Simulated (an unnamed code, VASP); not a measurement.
**One calculation of InGaAs2, two programs**

```
In Ga As
1.0
     4.15328    0.00000    0.00000
     0.00000    4.15328    0.00000
     0.00000    0.00000    5.92230
In Ga As
1 1 2
Direct
  0.00000 0.00000 0.50000
  0.50000 0.50000 0.00000
  0.50000 0.00000 0.76989
  0.00000 0.50000 0.23011
```

Alike in both runs: functional r2SCAN; k mesh 8 × 8 × 6; occupations gaussian, width 0.01 eV; no spin polarisation.

The unnamed code relaxed the structure, and its values are those at the end. VASP's run is a single point on that final structure, the one shown.

|  | VASP | unnamed code |
| --- | --- | --- |
| version | VASP 6.6.1 | unnamed code |
| potentials or method | VASP PAW PBE potentials, release 64 (In_d, Ga_d, As), cutoff 520 eV | scalar-relativistic, plane waves, PAW |
| valence electrons in the cell | 36 | 56 |

The unnamed code gave:

```
gap on the k mesh at the Fermi level (eV) : 0.30
least direct gap on the mesh (eV)         : 0.30
pressure (GPa)                            : 0.0
```

Q: Estimate VASP's values.

A: gap on the k mesh at the Fermi level (eV): 0.28; least direct gap on the mesh (eV): 0.28; pressure (GPa): 0.0.

VASP's potentials were made for PBE, not for r2SCAN. VASP's potentials hold 36 valence electrons a cell and the unnamed code's 56, so a difference there can come from the potentials and not from the codes.

How long it took:

|  | unnamed code | VASP |
| --- | --- | --- |
| wall time | 7.0 min | not given |
| run on | 1 thread | 1 core |
| processor | AMD EPYC (Zen 3) | Intel Xeon 8259CL |
| launch command | `dft run input.yaml --threads 1 --pin off --max-ram 2560MiB --backend cpu --events-out ev --progress --plain --runs-dir out` | `mpirun -np 1 vasp_std > vasp.out` |

Each time is that of a single run on a host shared with other jobs, which can slow it. The unnamed code's time covers its whole relaxation, of 5 steps. The unnamed code was a development build.
